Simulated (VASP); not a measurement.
# MoS2 (C2/m) in VASP: notebook

MoS2 is run at these levels: PBE+D3(BJ); tasks: single point.

Everything below comes from runs of VASP 6.6.1. Logs are shortened: lines on timing, memory, paths and dates and some standing lists are left out, and cuts for length are marked.

## 1. The cell of the first run

The structure is monoclinic, space group C2/m (No. 12). Conventional cell: a = 5.429 Å, b = 3.134 Å, c = 18.570 Å, α = 90.00°, β = 91.40°, γ = 90.00°. Mo (site symmetry m) has 6 S at 2.42 Å and 6 Mo at 3.13 Å within 3.2 Å. Mo (site symmetry 2/m) has 6 S at 2.42 Å and 6 Mo at 3.13 Å within 3.2 Å. Within 3.3 Å of S (site symmetry m) lie 3 Mo at 2.42 Å and 9 S at 3.13 to 3.29 Å. S (site symmetry m) has 3 Mo at 2.42 Å and 6 S at 3.13 Å within 3.2 Å. S (site symmetry m) has 3 Mo at 2.42 Å and 9 S at 3.13 to 3.29 Å within 3.3 Å.

## 2. Single point, PBE+D3(BJ) (the part above a cut slid along it)

Input file INCAR:

```
PREC     = Accurate       # precision mode
ENCUT    = 520            # plane-wave cutoff, eV
EDIFF    = 1E-6           # SCF threshold, eV
ISMEAR   = 0              # smearing method
SIGMA    = 0.15           # smearing width, eV
LREAL    = False          # projectors in reciprocal space
LASPH    = True           # aspherical terms in the spheres
NELM     = 100            # most SCF steps
ALGO     = Normal         # electronic algorithm
ISIF     = 2              # what is computed and relaxed
LWAVE    = False          # write WAVECAR
LCHARG   = False          # write CHGCAR
GGA      = PE             # functional
IVDW     = 12             # dispersion correction
NBANDS   = 49             # bands
```

Input file KPOINTS:

```
Automatic mesh
0
Gamma
  14 14 3
```

Input file POSCAR:

```
MoS2
1.0
   -1.5671157456     -2.7143240927      0.0000000000
    1.5671157456     -2.7143240927      0.0000000000
    0.0000000000     -4.9762608366     18.5649660373
Mo S
3 6
Direct
    0.2648991673      0.2648991673      0.8019281811
    0.1863014054      0.1863014054      0.1603984668
    0.2256002864      0.2256002864      0.4811633240
    0.4798056131      0.4798056131      0.5674847857
   -0.4808955060     -0.4808955060      0.8882496429
    0.4405067322      0.4405067322      0.2467199285
    0.9320960787      0.9320960787      0.0740770051
   -0.0286050404     -0.0286050404      0.3948418623
    0.0106938405      0.0106938405      0.7156067194
```

Potentials or basis: VASP PAW PBE potentials, release 64 (Mo_sv, S).

Started as:

```console
> cat potpaw_PBE.64/Mo_sv/POTCAR potpaw_PBE.64/S/POTCAR > POTCAR
> mpirun -np 1 vasp_std > vasp.out
```

OUTCAR:

```text
PREC = Accurate
   ENCUT = 520
   EDIFF = 1E-6
   ISMEAR = 0
   LREAL = False
   LASPH = True
   NELM = 100
   ISIF = 2
   GGA = PE
   IVDW = 12
 IVDW          = 12

 ion  position               nearest neighbor table
   1  0.265  0.265  0.802-   9 2.42   9 2.42   9 2.42   5 2.42   5 2.42   5 2.42
   2  0.186  0.186  0.160-   7 2.42   6 2.42   6 2.42   6 2.42   7 2.42   7 2.42
   3  0.226  0.226  0.481-   4 2.42   8 2.42   8 2.42   8 2.42   4 2.42   4 2.42
   4  0.480  0.480  0.567-   3 2.42   3 2.42   3 2.42
   5  0.519  0.519  0.888-   1 2.42   1 2.42   1 2.42
   6  0.441  0.441  0.247-   2 2.42   2 2.42   2 2.42
   7  0.932  0.932  0.074-   2 2.42   2 2.42   2 2.42
   8  0.971  0.971  0.395-   3 2.42   3 2.42   3 2.42
   9  0.011  0.011  0.716-   1 2.42   1 2.42   1 2.42

  LATTYP: Found a base centered monoclinic cell.
 ALAT       =     5.4286481854
 B/A-ratio  =     0.5773502692
 C/A-ratio  =     3.4208289849
 COS(beta)  =    -0.0243605669

  Lattice vectors:

 A1 = (  -1.5671157456,  -2.7143240927,   0.0000000000)
 A2 = (   1.5671157456,  -2.7143240927,   0.0000000000)
 A3 = (   0.0000000000,   0.4523873488,  18.5649660373)

Analysis of symmetry for initial positions (statically):
=====================================================================
 Subroutine PRICEL returns:
 Original cell was already a primitive cell.

 Routine SETGRP: Setting up the symmetry group for a
 base centered monoclinic supercell.

 Subroutine GETGRP returns: Found  4 space group operations
 (whereof  2 operations were pure point group operations)
 out of a pool of  4 trial point group operations.

The static configuration has the point symmetry C_1h.
 The point group associated with its full space group is C_2h.

Analysis of symmetry for dynamics (positions and initial velocities):
=====================================================================
 Subroutine PRICEL returns:
 Original cell was already a primitive cell.

 Routine SETGRP: Setting up the symmetry group for a
 base centered monoclinic supercell.

 Subroutine GETGRP returns: Found  4 space group operations
 (whereof  2 operations were pure point group operations)
 out of a pool of  4 trial point group operations.

The dynamic configuration has the point symmetry C_1h.
 The point group associated with its full space group is C_2h.

 Subroutine INISYM returns: Found  4 space group operations
 (whereof  2 operations are pure point group operations),
 and found     1 'primitive' translations

----------------------------------------------------------------------------------------

                                     Primitive cell

  volume of cell :     157.9381

  direct lattice vectors                    reciprocal lattice vectors
    -1.567115746 -2.714324093  0.000000000    -0.319057480 -0.184207922 -0.049376156
     1.567115746 -2.714324093  0.000000000     0.319057480 -0.184207922 -0.049376156
     0.000000000 -4.976260837 18.564966037     0.000000000  0.000000000  0.053864898

  length of vectors
     3.134231491  3.134231491 19.220331316     0.371709885  0.371709885  0.053864898

  position of ions in fractional coordinates (direct lattice)
     0.264899167  0.264899167  0.801928181
     0.186301405  0.186301405  0.160398467
     0.225600286  0.225600286  0.481163324
     0.479805613  0.479805613  0.567484786
     0.519104494  0.519104494  0.888249643
     0.440506732  0.440506732  0.246719928
     0.932096079  0.932096079  0.074077005
     0.971394960  0.971394960  0.394841862
     0.010693840  0.010693840  0.715606719

  ion indices of the primitive-cell ions
   primitive index   ion index
                 1           1
                 2           2
                 3           3
                 4           4
                 5           5
                 6           6
                 7           7
                 8           8
                 9           9

----------------------------------------------------------------------------------------

 KPOINTS: Automatic mesh

Automatic generation of k-mesh.
 Grid dimensions read from file:
 generate k-points for:   14   14    3

 Generating k-lattice:

  Cartesian coordinates                     Fractional coordinates (reciprocal lattice)
    -0.022789820 -0.013157709 -0.003526868     0.071428571  0.000000000  0.000000000
     0.022789820 -0.013157709 -0.003526868     0.000000000  0.071428571  0.000000000
     0.000000000  0.000000000  0.017954966     0.000000000  0.000000000  0.333333333

  Length of vectors
     0.026550706  0.026550706  0.017954966

  Shift w.r.t. Gamma in fractional coordinates (k-lattice)
     0.000000000  0.000000000  0.000000000

 Subroutine IBZKPT returns following result:
 ===========================================

 Found    162 irreducible k-points:

 Following reciprocal coordinates:
            Coordinates               Weight
  0.000000  0.000000  0.000000      1.000000
  0.071429  0.000000 -0.000000      4.000000
  0.142857  0.000000  0.000000      4.000000
  0.214286  0.000000  0.000000      4.000000
  0.285714  0.000000  0.000000      4.000000
  0.357143  0.000000  0.000000      4.000000
[... 16 lines left out ...]
  0.214286  0.142857  0.000000      4.000000
  0.285714  0.142857  0.000000      4.000000
 [... further k-points ...]
   k-points           NKPTS =    162   k-points in BZ     NKDIM =    162   number of bands    NBANDS=     49
   number of dos      NEDOS =    301   number of ions     NIONS =      9
   total plane-waves  NPLWV =  82944
   dimension x,y,z NGX =    24 NGY =   24 NGZ =  144
   dimension x,y,z NGXF=    48 NGYF=   48 NGZF=  288
   ions per type =               3   6
   NGX,Y,Z   is equivalent  to a cutoff of  12.73, 12.73, 12.46 a.u.
   NGXF,Y,Z  is equivalent  to a cutoff of  25.46, 25.46, 24.91 a.u.
 SYSTEM =  unknown system
   PREC   = accura    normal or accurate (medium, high low for compatibility)
   ISTART =      0    job   : 0-new  1-cont  2-samecut
   ICHARG =      2    charge: 1-file 2-atom 10-const
   ISPIN  =      1    spin polarized calculation?
   LNONCOLLINEAR =      F non collinear calculations
   LSORBIT =      F    spin-orbit coupling
   LASPH  =      T    aspherical Exc in radial PAW
   ENCUT  =  520.0 eV  38.22 Ry    6.18 a.u.   5.83  5.83 35.74*2*pi/ulx,y,z
   NELM   =    100;   NELMIN=  2; NELMDL= -5     # of ELM steps
   EDIFF  = 0.1E-05   stopping-criterion for ELM
   LREAL  =      F    real-space projection
   EDIFFG = 0.1E-04   stopping-criterion for IOM
   NSW    =      0    number of steps for IOM
   IBRION =     -1    ionic relax: 0-MD 1-quasi-New 2-CG
   NFREE  =      0    steps in history (QN), initial steepest desc. (CG)
   ISIF   =      2    stress and relaxation
   ISYM   =      2    0-nonsym 1-usesym 2-fastsym
   POTIM  = 0.5000    time-step for ionic-motion
   TEBEG  =    0.0;   TEEND  =   0.0 temperature during run
   PSTRESS=    0.0 pullay stress
   NELECT =      78.0000    total number of electrons
   NUPDOWN=      -1.0000    fix difference up-down
   EMIN   =  10.00;   EMAX   =-10.00  energy-range for DOS
   EFERMI =   0.00;   METHOD = LEGACY
   ISMEAR =     0;   SIGMA  =   0.15  broadening in eV -4-tet -1-fermi 0-gaus
   EFERMI_NEDOS =   21; number of points for ismear=-14 and -15
   IALGO  =     38    algorithm
   IMIX   =      4    mixing-type and parameters
     AMIX     =   0.40;   BMIX     =  1.00
     AMIX_MAG =   1.60;   BMIX_MAG =  1.00
  volume/ion in A,a.u.               =      17.55       118.42
  Fermi-wavevector in a.u.,A,eV,Ry     =   1.294029  2.445360 22.783111  1.674511
  Thomas-Fermi vector in A             =   2.425638
   LORBIT       =      0    0 simple, 1 ext, 2 COOP (PROOUT), +10 PAW based schemes
   GGA     = PE    functional components
   LHFCALC =     F    Hartree Fock is set to
   AEXX    =    0.0000 exact exchange contribution
   IVDW    =    12    specifies the selected vdW correction
   LEPSILON=     F    determine dielectric tensor
   LRPA    =     F    only Hartree local field effects (RPA)
 non-spin polarized calculation
 Gauss-broadening in eV      SIGMA  =   0.15
  energy-cutoff  :      520.00
  volume of cell :      157.94
 maximum number of plane-waves:      4286
   NGX = 11   NGY = 11   NGZ = 71

 number of electron      78.0000002 magnetization

 Free energy of the ion-electron system (eV)
  ---------------------------------------------------
  ext. energy  EPLUGINS =         0.00000000
  ---------------------------------------------------
  free energy    TOTEN  =       -62.92266940 eV

  energy without entropy =      -62.89450738  energy(sigma->0) =      -62.90858839

 E-fermi :   7.8885     XC(G=0): -10.9340

 val. band max:        7.8882716277   @ k =  -0.1429  -0.2857   0.3333
 cond. band min:       7.9068957886   @ k =  -0.2143   0.2143   0.0000
 fundamental gap:      0.0186241610
 Fermi energy:         7.8884592562

 k-point     1 :       0.0000    0.0000    0.0000
  band No.  band energies     occupation
      1     -53.8306      2.00000
      2     -53.8306      2.00000
      3     -53.7888      2.00000
      4     -27.9209      2.00000
      5     -27.9209      2.00000
      6     -27.8848      2.00000
[... 41 lines left out ...]
     48      11.1584      0.00000
     49      11.1902      0.00000

 k-point     2 :       0.0714    0.0000   -0.0000
  band No.  band energies     occupation
      1     -53.8283      2.00000
      2     -53.8283      2.00000
      3     -53.7865      2.00000
      4     -27.9167      2.00000
      5     -27.9167      2.00000
      6     -27.8805      2.00000
[... 41 lines left out ...]
     48      11.0084      0.00000
     49      11.0667      0.00000

 k-point     3 :       0.1429    0.0000    0.0000
  band No.  band energies     occupation
      1     -53.8220      2.00000
      2     -53.8220      2.00000
      3     -53.7802      2.00000
      4     -27.9048      2.00000
      5     -27.9048      2.00000
      6     -27.8687      2.00000
[... 41 lines left out ...]
     48      10.6509      0.00000
     49      10.9344      0.00000

 k-point     4 :       0.2143    0.0000    0.0000
  band No.  band energies     occupation
      1     -53.8129      2.00000
      2     -53.8129      2.00000
      3     -53.7711      2.00000
      4     -27.9411      2.00000
      5     -27.9411      2.00000
      6     -27.8978      2.00000
[... 977 lines left out ...]
     48      10.6652      0.00000
     49      10.9254      0.00000

 k-point    23 :       0.2143    0.1429    0.0000
  band No.  band energies     occupation
      1     -53.8163      2.00000
      2     -53.8163      2.00000
      3     -53.7746      2.00000
      4     -27.9057      2.00000
      5     -27.9057      2.00000
      6     -27.8938      2.00000
[... 41 lines left out ...]
     48      10.6410      0.00000
     49      10.8916      0.00000

 k-point    24 :       0.2857    0.1429    0.0000
  band No.  band energies     occupation
      1     -53.8081      2.00000
      2     -53.8081      2.00000
      3     -53.7663      2.00000
      4     -27.9740      2.00000
      5     -27.9739      2.00000
      6     -27.9307      2.00000
[... 41 lines left out ...]
     48      10.6703      0.00000
     49      10.8764      0.00000

 [... further k-points ...]

------------------------ aborting loop because EDIFF is reached ----------------------------------------

 Edisp (eV)   -3.90383

 E8    (eV) :    -1.5772

  FORCE on cell =-STRESS in cart. coord.  units (eV):
  Direction    XX          YY          ZZ          XY          YZ          ZX
  --------------------------------------------------------------------------------------
  -------------------------------------------------------------------------------------
  Total      -0.06562    -0.07972    -0.59570     0.00000    -0.05769     0.00000
  in kB      -0.66572    -0.80872    -6.04296     0.00000    -0.58521     0.00000
  external pressure =       -2.51 kB  Pullay stress =        0.00 kB

 VOLUME and BASIS-vectors are now :
 -----------------------------------------------------------------------------
  energy-cutoff  :      520.00
  volume of cell :      157.94
      direct lattice vectors                 reciprocal lattice vectors
    -1.567115746 -2.714324093  0.000000000    -0.319057480 -0.184207922 -0.049376156
     1.567115746 -2.714324093  0.000000000     0.319057480 -0.184207922 -0.049376156
     0.000000000 -4.976260837 18.564966037     0.000000000  0.000000000  0.053864898

 POSITION                                       TOTAL-FORCE (eV/Angst)
 -----------------------------------------------------------------------------------
      0.00000     -5.42865     14.88777         0.000000      0.007407      0.035364
      0.00000     -1.80955      2.97779         0.000000     -0.007407     -0.035364
      0.00000     -3.61910      8.93278         0.000000      0.000000      0.000000
      0.00000     -5.42865     10.53534         0.000000      0.000012     -0.006212
      0.00000     -7.23820     16.49032         0.000000      0.004645      0.124255
      0.00000     -3.61910      4.58035         0.000000      0.000622      0.013049
      0.00000     -5.42865      1.37524         0.000000     -0.004645     -0.124255
      0.00000     -7.23820      7.33023         0.000000     -0.000012      0.006212
      0.00000     -3.61910     13.28521         0.000000     -0.000622     -0.013049
 -----------------------------------------------------------------------------------
    total drift:                               -0.000000     -0.000000     -0.000023

  FREE ENERGIE OF THE ION-ELECTRON SYSTEM (eV)
  ---------------------------------------------------
  free  energy   TOTEN  =       -66.8265002595 eV

  energy  without entropy=      -66.7983382318  energy(sigma->0) =      -66.81241925
```

Wall time 12 min (1 thread of Intel Xeon 6975P-C (Granite Rapids), shared host); peak memory 0.93 GiB.

Results:

| Item | Value |
| --- | --- |
| Free energy | -66.8265 eV |
| Pressure | -0.3 GPa |
| Largest force | 0.124 eV/Å |
| Band gap on the k mesh | zero (bands 39 and 40 overlap by 0.45 eV) |
| Dispersion energy per atom | -0.434 eV |

Forces in eV/Å, atoms in the order of the input:
```
Mo   0.000  0.007  0.035
Mo   0.000 -0.007 -0.035
Mo   0.000  0.000  0.000
S    0.000  0.000 -0.006
S    0.000  0.005  0.124
S    0.000  0.001  0.013
S    0.000 -0.005 -0.124
S    0.000  0.000  0.006
S    0.000 -0.001 -0.013
```

Stress tensor (GPa, compression positive):
```
-0.07  0.00  0.00
 0.00 -0.08 -0.06
 0.00 -0.06 -0.60
```

Levels at points of the mesh, in eV from the Fermi level:
| k point | band 37 | band 38 | band 39 | band 40 | band 41 | band 42 |
| --- | --- | --- | --- | --- | --- | --- |
| (0.00, 0.00, 0.00) | -0.78 | -0.51 | -0.26 | -0.11 | -0.10 | -0.06 |
| (0.50, 0.00, 0.00) | -1.62 | -1.50 | -1.32 | 1.34 | 1.34 | 1.38 |
| (0.50, 0.50, 0.00) | -1.64 | -1.46 | -1.34 | 1.34 | 1.34 | 1.38 |

Caveat: the cell differs from its parent crystal (the part above a cut slid along it).

[end of part 1 of 2]

The gap in the log of VASP goes by the Fermi energy; the results here count the filled bands.